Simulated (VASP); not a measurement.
A run of VASP 6.6.1 is set up as follows.

POSCAR

```
H16SO10
1.0
    6.7968840000      0.0000000000      0.0000000000
    0.0000000000      6.7968840000      0.0000000000
    0.0000000000      0.0000000000      6.7968840000
O H S
10 16 1
Direct
    0.2027840993      0.4092316420      0.8370159032
    0.3791737508      0.6865793208      1.0907498201
    0.1917349185      0.9342369239      0.8220678770
    0.4354054005      0.0207300875      0.3711553706
    0.7038078037      0.8382517636      0.6264046878
    0.8452549727      0.2006949067      0.8888484782
    0.7807401156      0.6317012325      0.1776696498
    0.1340320064      0.6751917496      0.4886651001
    0.9881881168      0.2267509641      0.3361246124
    0.7184174395      0.3622836582      0.5151625362
    0.1775078109      0.4623736406      0.7087218202
    0.0914242468      0.3282827837      0.8805946960
    0.3504252831      0.7930398694      1.0025182128
    0.3210147473      0.5814134830      1.0095508471
    0.2131123615      0.8707960883      0.7020422888
    0.2470102476      1.0597061830      0.8046628426
    0.3046395966      0.0694288736      0.3950192471
    0.4406872326     -0.0676633587      0.2623113768
    0.6033352931      0.9033551257      0.5475744473
    0.6953333322      0.6992763154      0.6001279410
    0.7962472215      0.2525421943      0.7659833535
    0.8480209461      0.0607631379      0.8682066665
    0.8455198000      0.6848726564      0.0618077342
    0.6421471957      0.6365858237      0.1394315395
    0.0133296375      0.7467392411      0.4707892617
    0.2070654729      0.6760156566      0.3679333059
    0.7830058597      0.2779950342      0.3313871474
```

The input INCAR.step1:

```
PREC = Accurate
ENCUT = 520
ISMEAR = -1
SIGMA = 0.05
LREAL = Auto
LASPH = T
NELM = 80
NBANDS = 60
GGA = PE
ALGO = Normal
EDIFF = 1E-4
LWAVE = T
LCHARG = F
```

File INCAR.step2:

```
PREC = Accurate
ENCUT = 520
EDIFF = 1E-6
ISMEAR = -1
SIGMA = 0.05
LREAL = Auto
LASPH = T
NELM = 80
ALGO = Normal
ISIF = 2
LWAVE = F
LCHARG = F
METAGGA = R2SCAN
LMIXTAU = T
NBANDS = 60
ISTART = 1
```

KPOINTS

```
Automatic mesh
0
Gamma
  1 1 1
```

Potentials or basis: VASP PAW PBE potentials, release 64 (O, H, S).

Run with:

```bash
$ cat potpaw_PBE.64/O/POTCAR potpaw_PBE.64/H/POTCAR potpaw_PBE.64/S/POTCAR > POTCAR
$ cp INCAR.step1 INCAR
$ mpirun -np 1 vasp_gam > vasp.out
$ cp INCAR.step2 INCAR
$ mpirun -np 1 vasp_gam > vasp.out
```

Estimate the pressure.

0.3 GPa.

What does it give for the largest force?

2.316 eV/Å.

Stress tensor (GPa, compression positive):
```
-0.34 -0.02 -0.10
-0.02  0.71  0.37
-0.10  0.37  0.44
```

Caveat: the k points lie up to 0.92 Å⁻¹ apart, too coarse for converged energies, forces and pressures; the PAW data sets were made with another functional, which shifts forces and pressure a little.

Timing: the r2SCAN single point behind this (27 atoms in its input) took 3.2 min of wall time on one MPI rank of AMD EPYC 7R13 (Zen 3). The host was shared with other jobs.
